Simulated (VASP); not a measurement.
# Hf5Cl2 (P6mm) in VASP: single point with PBE

Aim: the single point of Hf5Cl2 with PBE.

Everything below comes from runs of VASP 6.6.1. Logs are shortened: lines on timing, memory, paths and dates and some standing lists are left out, and cuts for length are marked.

**1. The cell of the first run**

Symmetry: P6mm, No. 183, hexagonal system. The conventional cell has a = 5.963 Å, b = 5.963 Å, c = 7.261 Å, α = 90.00°, β = 90.00°, γ = 120.00°. Within 3.7 Å of Hf (site symmetry 2mm) lie 2 Cl at 2.79 Å and 6 Hf at 2.92 to 2.98 Å. Hf (site symmetry 3m) has 1 Cl at 2.71 Å and 6 Hf at 2.92 to 3.44 Å within 3.6 Å. Within 3.6 Å of Cl (site symmetry 3m) lie 4 Hf at 2.71 to 2.79 Å and 3 Cl at 3.44 Å.

The cell was generated, and may not be a known phase.

**2. Single point, PBE**

The input, INCAR:

```
SYSTEM = Hf5Cl2
  PREC = Accurate
  ENCUT = 500
  EDIFF = 1E-6
  ISMEAR = 0
  SIGMA = 0.2
  LREAL = .False.
  LASPH = .True.
  NELM = 120
  ALGO = Normal
  ISIF = 2
  LWAVE = .False.
  LCHARG = .True.
  GGA = PE
  LELF = .True.
  LVHAR = .True.
  NBANDS = 41
  GGA_COMPAT = .False.
```

The input, KPOINTS:

```
regular mesh
0
Gamma
  4 4 2
  0 0 0
```

The input, POSCAR:

```
Hf5Cl2
1.0
    5.9633724637      0.0000000000      0.0000000000
   -2.9816862319      5.1644320458      0.0000000000
    0.0000000000      0.0000000000      7.2613178169
Hf Cl
5 2
Direct
    0.5000000000      0.0000000000      0.5586579722
    0.0000000000      0.5000000000      0.5586579722
    0.5000000000      0.5000000000      0.5586579722
    0.3333333333      0.6666666667      0.2341857192
    0.6666666667      0.3333333333      0.2341857192
    0.3333333333      0.6666666667      0.8615792726
    0.6666666667      0.3333333333      0.8615792726
```

Potentials or basis: VASP PAW PBE potentials, release 64 (Hf_pv, Cl).

Run with:

```
cat potpaw_PBE.64/Hf_pv/POTCAR potpaw_PBE.64/Cl/POTCAR > POTCAR
mpirun -np 1 vasp_std > vasp.out
```

OUTCAR:

```text
SYSTEM = Hf5Cl2
   PREC = Accurate
   ENCUT = 500
   EDIFF = 1E-6
   ISMEAR = 0
   LREAL = .False.
   LASPH = .True.
   NELM = 120
   ISIF = 2
   GGA = PE

 ion  position               nearest neighbor table
   1  0.500  0.000  0.559-   6 2.79   7 2.79   4 2.92   5 2.92   2 2.98   2 2.98   3 2.98   3 2.98

   2  0.000  0.500  0.559-   6 2.79   7 2.79   4 2.92   5 2.92   1 2.98   1 2.98   3 2.98   3 2.98

   3  0.500  0.500  0.559-   6 2.79   7 2.79   4 2.92   5 2.92   2 2.98   2 2.98   1 2.98   1 2.98

   4  0.333  0.667  0.234-   6 2.71   2 2.92   1 2.92   3 2.92   5 3.44   5 3.44   5 3.44
   5  0.667  0.333  0.234-   7 2.71   2 2.92   1 2.92   3 2.92   4 3.44   4 3.44   4 3.44
   6  0.333  0.667  0.862-   4 2.71   2 2.79   1 2.79   3 2.79
   7  0.667  0.333  0.862-   5 2.71   2 2.79   1 2.79   3 2.79

  LATTYP: Found a hexagonal cell.
 ALAT       =     5.9633724637
 C/A-ratio  =     1.2176529072

  Lattice vectors:

 A1 = (   5.9633724637,   0.0000000000,   0.0000000000)
 A2 = (  -2.9816862319,   5.1644320458,   0.0000000000)
 A3 = (   0.0000000000,   0.0000000000,   7.2613178169)

Analysis of symmetry for initial positions (statically):
=====================================================================
 Subroutine PRICEL returns:
 Original cell was already a primitive cell.

 Routine SETGRP: Setting up the symmetry group for a
 hexagonal supercell.

 Subroutine GETGRP returns: Found 12 space group operations
 (whereof 12 operations were pure point group operations)
 out of a pool of 24 trial point group operations.

The static configuration has the point symmetry C_6v.

Analysis of symmetry for dynamics (positions and initial velocities):
=====================================================================
 Subroutine PRICEL returns:
 Original cell was already a primitive cell.

 Routine SETGRP: Setting up the symmetry group for a
 hexagonal supercell.

 Subroutine GETGRP returns: Found 12 space group operations
 (whereof 12 operations were pure point group operations)
 out of a pool of 24 trial point group operations.

The dynamic configuration has the point symmetry C_6v.

 Subroutine INISYM returns: Found 12 space group operations
 (whereof 12 operations are pure point group operations),
 and found     1 'primitive' translations

----------------------------------------------------------------------------------------

                                     Primitive cell

  volume of cell :     223.6299

  direct lattice vectors                    reciprocal lattice vectors
     5.963372464  0.000000000  0.000000000     0.167690347  0.096816067  0.000000000
    -2.981686232  5.164432046  0.000000000     0.000000000  0.193632134  0.000000000
     0.000000000  0.000000000  7.261317817     0.000000000  0.000000000  0.137716049

  length of vectors
     5.963372464  5.963372464  7.261317817     0.193632134  0.193632134  0.137716049

  position of ions in fractional coordinates (direct lattice)
     0.500000000  0.000000000  0.558657972
     0.000000000  0.500000000  0.558657972
     0.500000000  0.500000000  0.558657972
     0.333333333  0.666666667  0.234185719
     0.666666667  0.333333333  0.234185719
     0.333333333  0.666666667  0.861579273
     0.666666667  0.333333333  0.861579273

  ion indices of the primitive-cell ions
   primitive index   ion index
                 1           1
                 2           2
                 3           3
                 4           4
                 5           5
                 6           6
                 7           7

----------------------------------------------------------------------------------------

 KPOINTS: regular mesh

Automatic generation of k-mesh.
 Grid dimensions read from file:
 generate k-points for:    4    4    2

 Generating k-lattice:

  Cartesian coordinates                     Fractional coordinates (reciprocal lattice)
     0.041922587  0.024204017  0.000000000     0.250000000  0.000000000  0.000000000
     0.000000000  0.048408034  0.000000000     0.000000000  0.250000000  0.000000000
     0.000000000  0.000000000  0.068858024     0.000000000  0.000000000  0.500000000

  Length of vectors
     0.048408034  0.048408034  0.068858024

  Shift w.r.t. Gamma in fractional coordinates (k-lattice)
     0.000000000  0.000000000  0.000000000

 Subroutine IBZKPT returns following result:
 ===========================================

 Found      8 irreducible k-points:

 Following reciprocal coordinates:
            Coordinates               Weight
  0.000000  0.000000  0.000000      1.000000
  0.250000  0.000000  0.000000      6.000000
  0.500000  0.000000  0.000000      3.000000
  0.250000  0.250000  0.000000      6.000000
  0.000000  0.000000  0.500000      1.000000
  0.250000  0.000000  0.500000      6.000000
  0.500000  0.000000  0.500000      3.000000
  0.250000  0.250000  0.500000      6.000000
   k-points           NKPTS =      8   k-points in BZ     NKDIM =      8   number of bands    NBANDS=     41
   number of dos      NEDOS =    301   number of ions     NIONS =      7
   total plane-waves  NPLWV = 124416
   dimension x,y,z NGX =    48 NGY =   48 NGZ =   54
   dimension x,y,z NGXF=    96 NGYF=   96 NGZF=  108
   ions per type =               5   2
   NGX,Y,Z   is equivalent  to a cutoff of  13.38, 13.38, 12.36 a.u.
   NGXF,Y,Z  is equivalent  to a cutoff of  26.76, 26.76, 24.73 a.u.
 SYSTEM =  Hf5Cl2
   PREC   = accura    normal or accurate (medium, high low for compatibility)
   ISTART =      0    job   : 0-new  1-cont  2-samecut
   ICHARG =      2    charge: 1-file 2-atom 10-const
   ISPIN  =      1    spin polarized calculation?
   LNONCOLLINEAR =      F non collinear calculations
   LSORBIT =      F    spin-orbit coupling
   LASPH  =      T    aspherical Exc in radial PAW
   ENCUT  =  500.0 eV  36.75 Ry    6.06 a.u.  10.87 10.87 13.24*2*pi/ulx,y,z
   NELM   =    120;   NELMIN=  2; NELMDL= -5     # of ELM steps
   EDIFF  = 0.1E-05   stopping-criterion for ELM
   LREAL  =      F    real-space projection
   EDIFFG = 0.1E-04   stopping-criterion for IOM
   NSW    =      0    number of steps for IOM
   IBRION =     -1    ionic relax: 0-MD 1-quasi-New 2-CG
   NFREE  =      0    steps in history (QN), initial steepest desc. (CG)
   ISIF   =      2    stress and relaxation
   ISYM   =      2    0-nonsym 1-usesym 2-fastsym
   POTIM  = 0.5000    time-step for ionic-motion
   TEBEG  =    0.0;   TEEND  =   0.0 temperature during run
   PSTRESS=    0.0 pullay stress
   NELECT =      64.0000    total number of electrons
   NUPDOWN=      -1.0000    fix difference up-down
   EMIN   =  10.00;   EMAX   =-10.00  energy-range for DOS
   EFERMI =   0.00;   METHOD = LEGACY
   ISMEAR =     0;   SIGMA  =   0.20  broadening in eV -4-tet -1-fermi 0-gaus
   EFERMI_NEDOS =   21; number of points for ismear=-14 and -15
   IALGO  =     38    algorithm
   IMIX   =      4    mixing-type and parameters
     AMIX     =   0.40;   BMIX     =  1.00
     AMIX_MAG =   1.60;   BMIX_MAG =  1.00
  volume/ion in A,a.u.               =      31.95       215.59
  Fermi-wavevector in a.u.,A,eV,Ry     =   1.078843  2.038717 15.835846  1.163902
  Thomas-Fermi vector in A             =   2.214792
   LORBIT       =      0    0 simple, 1 ext, 2 COOP (PROOUT), +10 PAW based schemes
   GGA     = PE    functional components
   LHFCALC =     F    Hartree Fock is set to
   AEXX    =    0.0000 exact exchange contribution
   IVDW    =     0    specifies the selected vdW correction
   LEPSILON=     F    determine dielectric tensor
   LRPA    =     F    only Hartree local field effects (RPA)
 non-spin polarized calculation
 Gauss-broadening in eV      SIGMA  =   0.20
  energy-cutoff  :      500.00
  volume of cell :      223.63
 maximum number of plane-waves:      5714
 NGX is ok and might be reduce to    48

 number of electron      63.9999992 magnetization

 Free energy of the ion-electron system (eV)
  ---------------------------------------------------
  ext. energy  EPLUGINS =         0.00000000
  ---------------------------------------------------
  free energy    TOTEN  =       -50.61592614 eV

  energy without entropy =      -50.41683782  energy(sigma->0) =      -50.51638198

 E-fermi :   2.4071     XC(G=0):  -8.5890

 val. band max:        2.3946458419   @ k =   0.5000   0.0000   0.0000
 cond. band min:       2.4197304632   @ k =   0.2500   0.2500   0.0000
 fundamental gap:      0.0250846213
 Fermi energy:         2.4071242859

 k-point     1 :       0.0000    0.0000    0.0000
  band No.  band energies     occupation
      1     -28.8636      2.00000
      2     -28.7778      2.00000
      3     -28.5465      2.00000
      4     -28.5465      2.00000
      5     -28.4129      2.00000
      6     -28.4129      2.00000
[... 33 lines left out ...]
     40       4.5502      0.00000
     41       4.9413      0.00000

 k-point     2 :       0.2500    0.0000    0.0000
  band No.  band energies     occupation
      1     -28.8051      2.00000
      2     -28.7622      2.00000
      3     -28.5512      2.00000
      4     -28.5461      2.00000
      5     -28.4183      2.00000
      6     -28.3774      2.00000
[... 33 lines left out ...]
     40       4.3277      0.00000
     41       4.6008      0.00000

 k-point     3 :       0.5000    0.0000    0.0000
  band No.  band energies     occupation
      1     -28.7524      2.00000
      2     -28.7410      2.00000
      3     -28.5552      2.00000
      4     -28.5407      2.00000
      5     -28.4279      2.00000
      6     -28.3503      2.00000
[... 171 lines left out ...]
      2     -28.7376      2.00000
      3     -28.5556      2.00000
      4     -28.5405      2.00000
      5     -28.4290      2.00000
      6     -28.3503      2.00000
[... 33 lines left out ...]
     40       4.0693      0.00000
     41       4.1031      0.00000

 k-point     8 :       0.2500    0.2500    0.5000
  band No.  band energies     occupation
      1     -28.7493      2.00000
      2     -28.7385      2.00000
      3     -28.5589      2.00000
      4     -28.5243      2.00000
      5     -28.4489      2.00000
      6     -28.3464      2.00000
[... 33 lines left out ...]
     40       4.2133      0.00000
     41       4.3837      0.00000

------------------------ aborting loop because EDIFF is reached ----------------------------------------

  FORCE on cell =-STRESS in cart. coord.  units (eV):
  Direction    XX          YY          ZZ          XY          YZ          ZX
  --------------------------------------------------------------------------------------
  -------------------------------------------------------------------------------------
  Total        0.1900194      0.1900194     -0.5822465     -0.0000000      0.0000000      0.0000000
  in kB        1.3613779      1.3613779     -4.1714543     -0.0000000      0.0000000      0.0000000
  external PRESSURE =      -0.4828995 kB  Pullay stress =       0.0000000 kB

 VOLUME and BASIS-vectors are now :
 -----------------------------------------------------------------------------
  energy-cutoff  :      500.00
  volume of cell :      223.63
      direct lattice vectors                 reciprocal lattice vectors
     5.963372464  0.000000000  0.000000000     0.167690347  0.096816067  0.000000000
    -2.981686232  5.164432046  0.000000000     0.000000000  0.193632134  0.000000000
     0.000000000  0.000000000  7.261317817     0.000000000  0.000000000  0.137716049

 POSITION                                       TOTAL-FORCE (eV/Angst)
 -----------------------------------------------------------------------------------
      2.98169      0.00000      4.05659         0.000000     -0.000000     -0.017633
     -1.49084      2.58222      4.05659         0.000000      0.000000     -0.017633
      1.49084      2.58222      4.05659         0.000000     -0.000000     -0.017633
     -0.00000      3.44295      1.70050        -0.000000      0.000000      0.086966
      2.98169      1.72148      1.70050         0.000000      0.000000      0.086966
     -0.00000      3.44295      6.25620         0.000000      0.000000     -0.060517
      2.98169      1.72148      6.25620        -0.000000      0.000000     -0.060517
 -----------------------------------------------------------------------------------
    total drift:                                0.000000      0.000000     -0.000424

  FREE ENERGIE OF THE ION-ELECTRON SYSTEM (eV)
  ---------------------------------------------------
  free  energy   TOTEN  =       -50.6159261449 eV

  energy  without entropy=      -50.4168378185  energy(sigma->0) =      -50.51638198
```

It took 2.2 min on 1 thread of Intel Xeon (Emerald Rapids), shared host; peak memory 0.36 GiB.

What came out:

```yaml
Free_energy: -50.6159 eV
Pressure: 0.0 GPa
Largest_force: 0.087 eV/Å
Band_gap_on_the_k_mesh: zero (bands 32 and 33 overlap by 0.20 eV)
```

Forces on the atoms (eV/Å):
```
Hf   0.000  0.000 -0.018
Hf   0.000  0.000 -0.018
Hf   0.000  0.000 -0.018
Hf   0.000  0.000  0.087
Hf   0.000  0.000  0.087
Cl   0.000  0.000 -0.061
Cl   0.000  0.000 -0.061
```

Caveat: the k points lie up to 0.43 Å⁻¹ apart; spin-orbit coupling is left out, which moves the levels of the heavy elements.

The gap in the log of VASP goes by the Fermi energy; the results here count the filled bands.